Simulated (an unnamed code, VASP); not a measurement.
Si3N4: VASP beside the unnamed code

```
Si N
1.0
     7.55850    0.00000    0.00000
    -3.77925    6.54585    0.00000
     0.00000    0.00000    2.88550
Si N
6 8
Direct
  0.17390 0.76750 0.25000
  0.40640 0.17390 0.75000
  0.23250 0.40640 0.25000
  0.82610 0.23250 0.75000
  0.59360 0.82610 0.25000
  0.76750 0.59360 0.75000
  0.33020 0.02960 0.25000
  0.30060 0.33020 0.75000
  0.97040 0.30060 0.25000
  0.66980 0.97040 0.75000
  0.69940 0.66980 0.25000
  0.02960 0.69940 0.75000
  0.33333 0.66667 0.25000
  0.66667 0.33333 0.75000
```

Alike in both runs: task electric field gradients; functional PBE; k mesh 4 × 4 × 10; occupations fermi-dirac, width 0.02 eV; no spin polarisation.

```csv
,VASP,unnamed code
version,VASP 6.6.1,unnamed code
potentials or method,"VASP PAW PBE potentials, release 64 (Si, N)","plane-wave PAW, scalar-relativistic"
plane-wave cutoff (eV),520,420
valence electrons in the cell,64,64
```

|  | VASP | unnamed code | unnamed code less VASP |
| --- | --- | --- | --- |
| gap on the k mesh at the Fermi level (eV) | 4.42 | 4.44 | +0.012 |
| pressure (GPa) | 10.4 | 10.7 | +0.29 |
| traceless stress, the component that is largest in VASP (GPa) | 0.47 | 0.50 | +0.031 |
| rms of the force components (eV/Å) | 0.026 | 0.026 | -0.0006 |
| size of Vzz on the site where it differs most (V/Å²) | 44.0 | 48.9 | +4.98 |

Atom by atom the forces differ by 0.002 eV/Å (rms over components). The functional is the same, so the differences come from potentials, cutoffs and numerics.

Run times:

|  | VASP | unnamed code |
| --- | --- | --- |
| wall time | not given | 11 s |
| run on | 1 core | 1 thread |
| processor | Intel Xeon Platinum 8488C (Sapphire Rapids) | Intel Xeon Platinum 8488C (Sapphire Rapids) |
| launch command | `mpirun -np 1 vasp_std > vasp.out` | `dft run input.yaml --threads 1 --pin off --max-ram 3072MiB --backend cpu --events-out ev --progress --plain --runs-dir out` |

Each time is that of a single run on a shared host, so it is rough. A run may also have computed things that aren't shown. The unnamed code was a development build.
